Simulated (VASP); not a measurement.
**MnH2: single point with PBE**

MnH2:

```
Mn H
1.0
     0.00000    3.18149    3.18149
     3.18149    0.00000    3.18149
     3.18149    3.18149    0.00000
Mn H
2 4
Direct
  0.50000 0.50000 0.50000
  0.75000 0.75000 0.75000
  0.12500 0.12500 0.12500
  0.62500 0.12500 0.12500
  0.12500 0.12500 0.62500
  0.12500 0.62500 0.12500
```

The cell was generated, and may not be a known phase.

| Quantity | Value |
| --- | --- |
| Program | VASP 6.6.1 |
| Task | single point |
| Functional | PBE |
| Potentials or basis | VASP PAW PBE potentials, release 64 (Mn_pv, H) |
| Cutoff | 520 eV |
| k mesh | 6 × 6 × 6 |
| Occupations | gaussian, width 0.1 eV |
| Spin | collinear spin, antiferromagnetic start |
| Starting moments | [4.0, -4.0, 0.0, 0.0, 0.0, 0.0] μB |
| Dipole correction | no |
| Further INCAR settings | ALGO = Normal; EDIFF = 1e-06; NBANDS = 28 |

```
Pressure                                              : -19.5 GPa
Band gap on the k mesh                                : zero (filled and empty bands overlap)
Net moment                                            : 0.00 μB per cell
Site moments                                          : Mn +3.96, -3.96; H +0.00 μB
Valence electrons inside the program's atomic spheres : Mn 11.28; H 0.39
```

Levels at points of the mesh, in eV from the Fermi level:
Spin up:
```tsv
k point	band 11	band 12	band 13	band 14	band 15	band 16	band 17	band 18	band 19	band 20
(0.00, 0.00, 0.00)	-2.72	-2.72	-0.12	-0.12	-0.12	1.31	1.31	1.77	1.77	1.77
(0.50, 0.00, 0.00)	-2.63	-2.63	-2.46	-0.20	-0.20	1.28	1.28	1.31	2.09	2.27
(0.50, 0.50, 0.00)	-2.61	-2.54	-2.09	-1.06	-1.06	-0.72	1.24	1.28	1.28	1.61
```
Spin down:
```csv
k point,band 12,band 13,band 14,band 15,band 16,band 17,band 18,band 19
"(0.00, 0.00, 0.00)",-2.72,-0.12,-0.12,-0.12,1.31,1.31,1.77,1.77
"(0.50, 0.00, 0.00)",-2.63,-2.46,-0.20,-0.20,1.28,1.28,1.31,2.09
"(0.50, 0.50, 0.00)",-2.54,-2.09,-1.06,-1.06,-0.72,1.24,1.28,1.28
```

Wall time 50 s on 1 thread of Intel(R) Xeon(R) Platinum 8488C (Sapphire Rapids), with other jobs on the host, peak memory 0.25 GiB.

Caveat: the cell stands under tension; the antiferromagnetic order is the one typed at the start, and another may lie lower.
